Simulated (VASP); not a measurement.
# Mg16O15 (a cell with a defect) (vacancy hop of O) in VASP: further runs

Runs on Mg16O15 (a cell with a defect) (vacancy hop of O). Level: PBE. Tasks: single point.

Everything below comes from runs of VASP 6.6.1. Logs are shortened: lines on timing, memory, paths and dates and some standing lists are left out, and cuts for length are marked.

## 1. The cell of the first run

The cell holds a defect, 31 atoms: a = 7.369 Å, b = 7.369 Å, c = 7.369 Å, α = 109.47°, β = 109.47°, γ = 109.47°.

## 2. Single point, PBE

INCAR

```
SYSTEM = Mg16O15
PREC     = Accurate       ! precision mode
ENCUT    = 520            ! plane-wave cutoff, eV
EDIFF    = 1E-6           ! SCF threshold, eV
ISMEAR   = -1             ! smearing method
SIGMA    = 0.01           ! smearing width, eV
LREAL    = Auto         
LASPH    = .TRUE.         ! aspherical terms in the spheres
NELM     = 120            ! most SCF steps
ALGO     = Normal         ! electronic algorithm
ISIF     = 2              ! what is computed and relaxed
LWAVE    = .FALSE.        ! write WAVECAR
LCHARG   = .TRUE.         ! write CHGCAR
GGA      = PE             ! functional
LELF     = .TRUE.         ! ELF
LVHAR    = .TRUE.       
NELECT   = 120.0        
NBANDS   = 82             ! bands
GGA_COMPAT= .FALSE.
```

KPOINTS

```
Automatic mesh
0
G
  1 1 1
  0 0 0
```

POSCAR

```
Mg16O15
1.0
   -4.2543812300      4.2543812300      4.2543812300
    4.2543812300     -4.2543812300      4.2543812300
    4.2543812300      4.2543812300     -4.2543812300
Mg O
16 15
Direct
   -0.0007270949      0.0006175911      0.0006479475
   -0.0007319353      0.2504916060      0.7506120370
   -0.0007585482      0.5005369176      0.5005341615
   -0.0007198618      0.7504944914      0.2506228286
    0.2491685283      0.0005368680      0.7505665318
    0.2295106330      0.2308770878      0.5005754507
    0.2296069147      0.5005654210      0.2309852958
    0.2493012407      0.7505990475      0.0007105442
    0.4992085834      0.0004821702      0.5005351273
    0.4993353767      0.2309523255      0.2309505550
    0.4992558806      0.5005755669      0.0006923800
    0.4990717846      0.7701740436      0.7702136143
    0.7492001225      0.0005512417      0.2505863966
    0.7493077730      0.2505909342      0.0006830432
    0.7689260913      0.5004740869      0.7702229427
    0.7688342869      0.7700910216      0.5004065308
   -0.0008308881      0.0004613056      0.5005062921
    0.0076408436      0.2547315174      0.2548012205
   -0.0006895917      0.5005602884      0.0006452231
   -0.0092190496      0.7462783999      0.7463758219
    0.2535002551      0.0090964765      0.2548733285
    0.2534479418      0.2547464178      0.0090151037
    0.2534727277      0.5005377955      0.7463670245
    0.2534299694      0.7463871866      0.5006300504
    0.4992258488      0.0005728953      0.0005836140
    0.4992492320      0.2547883325      0.7463367707
    0.4992514961      0.7463672564      0.2547542941
    0.7449738716     -0.0079642735      0.7463395671
    0.7450522551      0.2547555820      0.5006164585
    0.7450426811      0.5005231233      0.2547655922
    0.7450129003      0.7462888769     -0.0078907826
```

Potentials or basis: VASP PAW PBE potentials, release 64 (Mg, O).

On the command line:

```sh
$ cat potpaw_PBE.64/Mg/POTCAR potpaw_PBE.64/O/POTCAR > POTCAR
$ mpirun -np 1 vasp_gam > vasp.out
```

OUTCAR:

```text
SYSTEM = Mg16O15
   PREC = Accurate
   ENCUT = 520
   EDIFF = 1E-6
   ISMEAR = -1
   LREAL = Auto
   LASPH = .TRUE.
   NELM = 120
   ISIF = 2
   GGA = PE
   NELECT = 120.0

 ion  position               nearest neighbor table
   1  0.999  0.001  0.001-  18 2.13  22 2.13  21 2.13  28 2.13  31 2.13  20 2.13   2 3.01  14 3.01
                             5 3.01  13 3.01   8 3.01   4 3.01   6 3.01   7 3.01  10 3.01  15 3.01
   2  0.999  0.250  0.751-  17 2.13  19 2.13  22 2.16  29 2.16  28 2.16  23 2.16   6 2.89  15 2.89
                             7 2.89  16 2.89   5 3.01   1 3.01  11 3.01  13 3.01  14 3.01   9 3.01
   3  0.999  0.501  0.501-  18 2.13  24 2.13  30 2.13  20 2.13  29 2.13  23 2.13  14 3.01   4 3.01
                            13 3.01   5 3.01   2 3.01   8 3.01  12 3.01  10 3.01   7 3.01   6 3.01
   4  0.999  0.750  0.251-  19 2.13  17 2.13  24 2.16  30 2.16  21 2.16  31 2.16  16 2.89   7 2.89
                             6 2.89  15 2.89   3 3.01  14 3.01   9 3.01   8 3.01   5 3.01  11 3.01
   5  0.249  0.001  0.751-  17 2.13  25 2.13  24 2.16  22 2.16  20 2.16  26 2.16  12 2.89   6 2.89
                            16 2.89  10 2.89   2 3.01   4 3.01   1 3.01   3 3.01  11 3.01   9 3.01
   6  0.230  0.231  0.501-  17 1.96  21 2.10  23 2.10  18 2.10  26 2.10   2 2.89  13 2.89   5 2.89
                             4 2.89   1 3.01   3 3.01   9 3.01  11 3.01   7 3.24  12 3.24  15 3.25
   7  0.230  0.501  0.231-  19 1.96  18 2.10  22 2.10  24 2.10  27 2.10   4 2.89  14 2.89   8 2.89
                             2 2.89   3 3.01   9 3.01  11 3.01   1 3.01  16 3.24  12 3.24   6 3.24
   8  0.249  0.751  0.001-  19 2.13  25 2.13  27 2.16  21 2.16  20 2.16  23 2.16  12 2.89   7 2.89
                            10 2.89  15 2.89   9 3.01  13 3.01   4 3.01  11 3.01   1 3.01   5 3.01
   9  0.499  0.000  0.501-  27 2.13  24 2.13  21 2.13  28 2.13  29 2.13  26 2.13   8 3.01   4 3.01
[... 16 lines left out ...]
  18  0.008  0.255  0.255-   6 2.10   7 2.10   1 2.13   3 2.13  14 2.16  13 2.16
  19  0.999  0.501  0.001-   7 1.96  15 1.96   4 2.13   8 2.13  14 2.13   2 2.13
  20  0.991  0.746  0.746-  15 2.10  16 2.10   3 2.13   1 2.13   5 2.16   8 2.16
  21  0.254  0.009  0.255-   6 2.10  10 2.10   1 2.13   9 2.13   8 2.16   4 2.16
  22  0.253  0.255  0.009-  10 2.10   7 2.10   1 2.13  11 2.13   2 2.16   5 2.16
  23  0.253  0.501  0.746-  12 2.10   6 2.10   3 2.13  11 2.13   2 2.16   8 2.16
  24  0.253  0.746  0.501-  12 2.10   7 2.10   3 2.13   9 2.13   4 2.16   5 2.16
  25  0.499  0.001  0.001-  12 1.96  10 1.96  13 2.13  14 2.13   8 2.13   5 2.13
  26  0.499  0.255  0.746-  15 2.10   6 2.10   9 2.13  11 2.13   5 2.16  14 2.16
  27  0.499  0.746  0.255-  16 2.10   7 2.10  11 2.13   9 2.13   8 2.16  13 2.16
  28  0.745  0.992  0.746-  12 2.10  16 2.10   9 2.13   1 2.13   2 2.16  14 2.16
  29  0.745  0.255  0.501-  15 2.10  10 2.10   9 2.13   3 2.13  13 2.16   2 2.16
  30  0.745  0.501  0.255-  16 2.10  10 2.10  11 2.13   3 2.13  14 2.16   4 2.16
  31  0.745  0.746  0.992-  15 2.10  12 2.10   1 2.13  11 2.13  13 2.16   4 2.16

  LATTYP: Found a body centered cubic cell.
 ALAT       =     8.5087624600

  Lattice vectors:

 A1 = (  -4.2543812300,   4.2543812300,   4.2543812300)
 A2 = (   4.2543812300,  -4.2543812300,   4.2543812300)
 A3 = (   4.2543812300,   4.2543812300,  -4.2543812300)

Analysis of symmetry for initial positions (statically):
=====================================================================
 Subroutine PRICEL returns:
 Original cell was already a primitive cell.

 Routine SETGRP: Setting up the symmetry group for a
 body centered cubic supercell.

 Subroutine GETGRP returns: Found  1 space group operations
 (whereof  1 operations were pure point group operations)
 out of a pool of 48 trial point group operations.

The static configuration has the point symmetry C_1 .

Analysis of symmetry for dynamics (positions and initial velocities):
=====================================================================
 Subroutine PRICEL returns:
 Original cell was already a primitive cell.

 Routine SETGRP: Setting up the symmetry group for a
 body centered cubic supercell.

 Subroutine GETGRP returns: Found  1 space group operations
 (whereof  1 operations were pure point group operations)
 out of a pool of 48 trial point group operations.

The dynamic configuration has the point symmetry C_1 .

 Subroutine INISYM returns: Found  1 space group operations
 (whereof  1 operations are pure point group operations),
 and found     1 'primitive' translations

----------------------------------------------------------------------------------------

                                     Primitive cell

  volume of cell :     308.0131

  direct lattice vectors                    reciprocal lattice vectors
    -4.254381230  4.254381230  4.254381230     0.000000000  0.117525904  0.117525904
[... 77 lines left out ...]
Automatic generation of k-mesh.
 Grid dimensions read from file:
 generate k-points for:    1    1    1

 Generating k-lattice:

  Cartesian coordinates                     Fractional coordinates (reciprocal lattice)
     0.000000000  0.117525904  0.117525904     1.000000000  0.000000000  0.000000000
     0.117525904  0.000000000  0.117525904     0.000000000  1.000000000  0.000000000
     0.117525904  0.117525904  0.000000000     0.000000000  0.000000000  1.000000000

  Length of vectors
     0.166206727  0.166206727  0.166206727

  Shift w.r.t. Gamma in fractional coordinates (k-lattice)
     0.000000000  0.000000000  0.000000000

 Subroutine IBZKPT returns following result:
 ===========================================

 Found      1 irreducible k-points:

 Following reciprocal coordinates:
            Coordinates               Weight
  0.000000  0.000000  0.000000      1.000000
   k-points           NKPTS =      1   k-points in BZ     NKDIM =      1   number of bands    NBANDS=     82
   number of dos      NEDOS =    301   number of ions     NIONS =     31
   total plane-waves  NPLWV = 175616
   dimension x,y,z NGX =    56 NGY =   56 NGZ =   56
   dimension x,y,z NGXF=   112 NGYF=  112 NGZF=  112
   ions per type =              16  15
   NGX,Y,Z   is equivalent  to a cutoff of  12.63, 12.63, 12.63 a.u.
   NGXF,Y,Z  is equivalent  to a cutoff of  25.27, 25.27, 25.27 a.u.
 SYSTEM =  Mg16O15
   PREC   = accura    normal or accurate (medium, high low for compatibility)
   ISTART =      0    job   : 0-new  1-cont  2-samecut
   ICHARG =      2    charge: 1-file 2-atom 10-const
   ISPIN  =      1    spin polarized calculation?
   LNONCOLLINEAR =      F non collinear calculations
   LSORBIT =      F    spin-orbit coupling
   LASPH  =      T    aspherical Exc in radial PAW
   ENCUT  =  520.0 eV  38.22 Ry    6.18 a.u.  13.70 13.70 13.70*2*pi/ulx,y,z
   NELM   =    120;   NELMIN=  2; NELMDL= -5     # of ELM steps
   EDIFF  = 0.1E-05   stopping-criterion for ELM
   LREAL  =      T    real-space projection
   EDIFFG = 0.1E-04   stopping-criterion for IOM
   NSW    =      0    number of steps for IOM
   IBRION =     -1    ionic relax: 0-MD 1-quasi-New 2-CG
   NFREE  =      0    steps in history (QN), initial steepest desc. (CG)
   ISIF   =      2    stress and relaxation
   ISYM   =      2    0-nonsym 1-usesym 2-fastsym
   POTIM  = 0.5000    time-step for ionic-motion
   TEBEG  =    0.0;   TEEND  =   0.0 temperature during run
   PSTRESS=    0.0 pullay stress
   NELECT =     120.0000    total number of electrons
   NUPDOWN=      -1.0000    fix difference up-down
   EMIN   =  10.00;   EMAX   =-10.00  energy-range for DOS
   EFERMI =   0.00;   METHOD = LEGACY
   ISMEAR =    -1;   SIGMA  =   0.01  broadening in eV -4-tet -1-fermi 0-gaus
   EFERMI_NEDOS =   21; number of points for ismear=-14 and -15
   IALGO  =     38    algorithm
   IMIX   =      4    mixing-type and parameters
     AMIX     =   0.40;   BMIX     =  1.00
     AMIX_MAG =   1.60;   BMIX_MAG =  1.00
  volume/ion in A,a.u.               =       9.94        67.05
  Fermi-wavevector in a.u.,A,eV,Ry     =   1.195672  2.259493 19.451329  1.429632
  Thomas-Fermi vector in A             =   2.331632
   LORBIT       =      0    0 simple, 1 ext, 2 COOP (PROOUT), +10 PAW based schemes
   GGA     = PE    functional components
   LHFCALC =     F    Hartree Fock is set to
   AEXX    =    0.0000 exact exchange contribution
   IVDW    =     0    specifies the selected vdW correction
   LEPSILON=     F    determine dielectric tensor
   LRPA    =     F    only Hartree local field effects (RPA)
 non-spin polarized calculation
  energy-cutoff  :      520.00
  volume of cell :      308.01
 maximum number of plane-waves:      4196
 NGX is ok and might be reduce to    54
   NGX = 27   NGY = 27   NGZ = 27

 number of electron     119.9999996 magnetization

 Free energy of the ion-electron system (eV)
  ---------------------------------------------------
  ext. energy  EPLUGINS =         0.00000000
  ---------------------------------------------------
  free energy    TOTEN  =      -188.84975445 eV

  energy without entropy =     -188.84975445  energy(sigma->0) =     -188.84975445

 E-fermi :   3.0693     XC(G=0): -10.6469

 val. band max:        2.7718441010   @ k =   0.0000   0.0000   0.0000
 cond. band min:       5.0176856355   @ k =   0.0000   0.0000   0.0000
 fundamental gap:      2.2458415346
 Fermi energy:         3.0693045949

 k-point     1 :       0.0000    0.0000    0.0000
  band No.  band energies     occupation
      1     -14.1745      2.00000
      2     -13.4736      2.00000
      3     -13.4734      2.00000
      4     -13.1045      2.00000
      5     -13.0135      2.00000
      6     -13.0122      2.00000
[... 64 lines left out ...]
     71      11.9279      0.00000
     72      11.9288      0.00000
 [bands above 72 left out]

------------------------ aborting loop because EDIFF is reached ----------------------------------------

  FORCE on cell =-STRESS in cart. coord.  units (eV):
  Direction    XX          YY          ZZ          XY          YZ          ZX
  --------------------------------------------------------------------------------------
  -------------------------------------------------------------------------------------
  Total      -13.5318459    -13.5437601    -13.5448584     -0.0065463     -0.0034798     -0.0098271
  in kB      -70.3879669    -70.4499406    -70.4556534     -0.0340514     -0.0181006     -0.0511170
  external PRESSURE =     -70.4311870 kB  Pullay stress =       0.0000000 kB

 VOLUME and BASIS-vectors are now :
 -----------------------------------------------------------------------------
  energy-cutoff  :      520.00
  volume of cell :      308.01
      direct lattice vectors                 reciprocal lattice vectors
    -4.254381230  4.254381230  4.254381230     0.000000000  0.117525904  0.117525904
     4.254381230 -4.254381230  4.254381230     0.117525904  0.000000000  0.117525904
     4.254381230  4.254381230 -4.254381230     0.117525904  0.117525904  0.000000000

 POSITION                                       TOTAL-FORCE (eV/Angst)
 -----------------------------------------------------------------------------------
     -4.24590      4.25142      4.25116        -0.008381     -0.001772     -0.007613
      0.00781      6.37897      2.12356         0.001036     -0.004039      0.000314
      0.00778      4.25114      4.25117         0.005395      0.006817     -0.004654
      0.00782      2.12467      6.37796         0.001273     -0.008875      0.005541
      2.13542      4.25097     -2.13085        -0.000596      0.003652      0.002455
      2.13545      2.12383     -0.17097        -0.000973      0.006058     -0.034826
[... 23 lines left out ...]
      0.04359      2.12415      4.21524         0.003697      0.001747     -0.002981
      4.22624      4.21538      2.12376         0.006189     -0.000092     -0.001861
 -----------------------------------------------------------------------------------
    total drift:                               -0.038134      0.016405      0.018536

  FREE ENERGIE OF THE ION-ELECTRON SYSTEM (eV)
  ---------------------------------------------------
  free  energy   TOTEN  =      -188.8497544507 eV

  energy  without entropy=     -188.8497544507  energy(sigma->0) =     -188.84975445
```

Run time: 80 s. Hardware: 1 thread of Intel Xeon 6975P-C, shared host; peak memory 0.4 GiB.

Results:

| Quantity | Value |
| --- | --- |
| Free energy | -188.8498 eV |
| Largest force | 0.039 eV/Å |

Forces in eV/Å, atoms in the order of the input:
```
Mg  -0.008 -0.002 -0.008
Mg   0.001 -0.004  0.000
Mg   0.005  0.007 -0.005
Mg   0.001 -0.009  0.006
Mg  -0.001  0.004  0.002
Mg  -0.001  0.006 -0.035
Mg  -0.002 -0.039 -0.001
Mg  -0.004 -0.008  0.001
Mg   0.009  0.003  0.004
Mg  -0.036  0.000 -0.008
Mg  -0.012 -0.007  0.008
Mg   0.032  0.010  0.006
Mg  -0.005  0.002  0.003
Mg  -0.008 -0.008 -0.001
Mg   0.007  0.035  0.000
Mg   0.011  0.009  0.035
O    0.001  0.003  0.003
O    0.003 -0.002  0.004
O   -0.001  0.000 -0.001
O   -0.001 -0.002  0.004
O   -0.004  0.001 -0.002
O    0.005  0.000  0.002
O    0.002 -0.003 -0.002
O   -0.006  0.000 -0.002
O    0.001  0.002  0.000
O    0.001  0.002 -0.006
O    0.001  0.002 -0.008
O    0.001 -0.002  0.001
O   -0.002 -0.003  0.003
O    0.004  0.002 -0.003
O    0.006  0.000 -0.002
```

Caveat: the k points lie up to 1.04 Å⁻¹ apart; the cell carries a net charge on a neutralising background, which shifts energy and pressure; the cell is charged against a uniform background, so pressure and absolute levels hang on convention.

## 3. Single point, PBE

INCAR

```
ALGO = Normal
EDIFF = 1E-6
ENCUT = 520
GGA = PE
GGA_COMPAT = F
ISIF = 2
ISMEAR = -1
LASPH = T
LCHARG = F
LREAL = Auto
LWAVE = F
NBANDS = 82
NELECT = 120.0
NELM = 120
PREC = Accurate
SIGMA = 0.01
```

KPOINTS

```
k-points
0
Gamma
  1 1 1
```

POSCAR

```
Mg16O15
1.0
   -4.2543812300      4.2543812300      4.2543812300
    4.2543812300     -4.2543812300      4.2543812300
    4.2543812300      4.2543812300     -4.2543812300
Mg O
16 15
Direct
   -0.0007270152      0.0006175986      0.0006479203
   -0.0007319513      0.2504916561      0.7506120931
   -0.0007585122      0.5005369488      0.5005341282
   -0.0007198462      0.7504944497      0.2506228150
    0.2491685495      0.0005368583      0.7505664931
    0.2295105791      0.2308770528      0.5005753798
    0.2296069504      0.5005653901      0.2309852942
    0.2493012362      0.7505990477      0.0007105616
    0.4992086711      0.0004822088      0.5005351859
    0.4993354815      0.2309523869      0.2309506240
    0.4992559165      0.5005756148      0.0006923451
    0.4990717534      0.7701740448      0.7702136510
    0.7492001369      0.0005511965      0.2505863820
    0.7493076731      0.2505908480      0.0006829430
    0.7689260372      0.5004740725      0.7702229356
    0.7688343670      0.7700910715      0.5004066126
   -0.0008309081      0.0004612892      0.5005062746
    0.0076409466      0.2547315206      0.2548012135
   -0.0006895245      0.5005603365      0.0006452172
   -0.0092190845      0.7462783254      0.7463757544
    0.2535002017      0.0090963874      0.2548732569
    0.2534479027      0.2547464464      0.0090150595
    0.2534727007      0.5005377715      0.7463670575
    0.2534299212      0.7463871544      0.5006300293
    0.4992259474      0.0005729388      0.0005836336
    0.4992492175      0.2547882856      0.7463367358
    0.4992514505      0.7463672925      0.2547543206
    0.7449739054     -0.0079642604      0.7463395564
    0.7450521777      0.2547554959      0.5006163963
    0.7450426581      0.5005231983      0.2547656031
    0.7450129240      0.7462889027     -0.0078908067
```

Potentials or basis: VASP PAW PBE potentials, release 64 (Mg, O).

On the command line:

```sh
$ cat potpaw_PBE.64/Mg/POTCAR potpaw_PBE.64/O/POTCAR > POTCAR
$ mpirun -np 1 vasp_gam > vasp.out
```

Run time: 82 s. Hardware: 1 thread of Intel Xeon 6975P-C, shared host; peak memory 0.4 GiB.

The run converged. Its results:

* Free energy: -188.8498 eV
* Largest force: 0.039 eV/Å

Forces on the atoms (eV/Å):
```
Mg  -0.008 -0.002 -0.008
Mg   0.001 -0.004  0.000
Mg   0.005  0.007 -0.005
Mg   0.001 -0.009  0.006
Mg  -0.001  0.004  0.002
Mg  -0.001  0.006 -0.035
Mg  -0.002 -0.039 -0.001
Mg  -0.004 -0.008  0.001
Mg   0.009  0.003  0.004
Mg  -0.036  0.000 -0.008
Mg  -0.012 -0.007  0.008
Mg   0.032  0.010  0.006
Mg  -0.005  0.002  0.003
Mg  -0.008 -0.008 -0.001
Mg   0.007  0.035  0.000
Mg   0.011  0.009  0.035
O    0.001  0.003  0.003
O    0.003 -0.002  0.004
O   -0.001  0.000 -0.001
O   -0.001 -0.002  0.004
O   -0.004  0.001 -0.002
O    0.005  0.000  0.002
O    0.002 -0.003 -0.002
O   -0.006  0.000 -0.002
O    0.001  0.002  0.000
O    0.001  0.002 -0.006
O    0.001  0.002 -0.008
O    0.001 -0.002  0.001
O   -0.002 -0.003  0.003
O    0.004  0.002 -0.003
O    0.006  0.000 -0.002
```

Levels at points of the mesh, in eV from the Fermi level:
```csv
k point,band 58,band 59,band 60,band 61,band 62,band 63
"(0.00, 0.00, 0.00)",-0.30,-0.30,-0.30,1.95,5.46,6.95
```

Caveat: the k points lie up to 1.04 Å⁻¹ apart; the cell carries a net charge on a neutralising background, which shifts energy and pressure; the cell is charged against a uniform background, so pressure and absolute levels hang on convention.
